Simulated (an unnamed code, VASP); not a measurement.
## HfSi3 in VASP and in the unnamed code

```xyz
20
Lattice="6.7793 -0.0739 -0.2467 -0.0739 7.0814 -0.0544 -0.2467 -0.0544 7.0473" Properties=species:S:1:pos:R:3 pbc="T T T"
Si    6.1397    6.6382    5.7241
Si    4.1638    0.8885    6.3415
Si    6.3440    5.5926    3.5893
Si    3.7254    6.5378    3.2323
Si    2.3250    3.5384    3.7282
Si    4.4231    3.1548    4.6459
Si    2.6200    6.4797    6.6366
Si    6.5482    3.5890    2.2405
Si    1.8819    6.0990    4.3329
Si    1.7596    5.3826    2.2550
Si    1.5701    1.2530    4.1186
Si    2.2864    3.3546    6.4963
Si    0.2250    3.1896    4.6736
Si    0.0017    2.2333    0.4014
Si    4.2836    4.8584    6.2934
Hf    0.1637    4.5381    6.8888
Hf    5.0604    6.7856    1.1734
Hf    4.1395    3.3132    1.3574
Hf    5.7035    1.0048    3.5850
Hf    2.0886    0.9511    1.5036
```

Alike in both runs: task single point; functional PBE; k mesh 4 × 3 × 3; occupations fermi-dirac, width 0.2361 eV; no spin polarisation.

|  | VASP | unnamed code |
| --- | --- | --- |
| version | VASP 6.6.1 | unnamed code |
| potentials or method | VASP PAW PBE potentials, release 64 (Si, Hf_pv) | scalar-relativistic, plane waves, PAW |
| plane-wave cutoff (eV) | 520 | 420 |
| valence electrons in the cell | 110 | 190 |

```tsv
	VASP	unnamed code	unnamed code less VASP
gap on the k mesh at the Fermi level (eV)	none	none	-
rms of the force components (eV/Å)	1.395	1.394	-0.0005
```

Atom by atom the forces differ by 0.013 eV/Å (rms over components). A gap of «none» marks a metal or a gap that the smearing closes. With one functional, cell and mesh, what is left measures potentials, basis and numerics. VASP's potentials hold 110 valence electrons a cell and the unnamed code's 190, so a difference there can come from the potentials and not from the codes.

Neither program's run includes spin-orbit coupling.

Run times:

- unnamed code: 35 s of wall time on 2 threads of an AMD EPYC 9R14 (Zen 4), started by `dft run input.yaml --threads 2 --pin off --max-ram 5120MiB --backend cpu --events-out ev --progress --plain --runs-dir out`.

Each time is that of a single run on a host shared with other jobs, which can slow it. A run may also have computed things that aren't shown. The unnamed code was a development build.
